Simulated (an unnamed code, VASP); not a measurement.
## Two plane-wave programs on C

```xyz
2
Lattice="1.2333 0.7120 4.2047 -1.2333 0.7120 4.2047 0.0000 -1.4241 4.2047" Properties=species:S:1:pos:R:3 pbc="T T T"
C     0.0000    0.0000   10.5118
C     0.0000    0.0000    2.1023
```

Alike in both runs: task relaxation of cell and atoms; functional PBE; k mesh 18 × 18 × 18; occupations gaussian, width 0.01 eV; no spin polarisation.

|  | VASP | unnamed code |
| --- | --- | --- |
| version | VASP 6.6.1 | unnamed code |
| potentials or method | VASP PAW PBE potentials, release 64 (C) | scalar-relativistic, plane waves, PAW |
| plane-wave cutoff (eV) | 600 | 420 |
| valence electrons in the cell | 8 | 8 |

|  | VASP | unnamed code | unnamed code less VASP |
| --- | --- | --- | --- |
| gap on the k mesh at the Fermi level, each at its own relaxed structure (eV) | 0.24 | 0.15 | -0.094 |
| relaxed volume (Å³/atom) | 10.35 | 11.08 | +0.725 |
| relaxed length of the cell vector where the two differ most in proportion (Å) | 4.179 | 4.439 | +0.2605 |

One of these differences is far larger than is usual between the two programs; its cause wasn't traced.
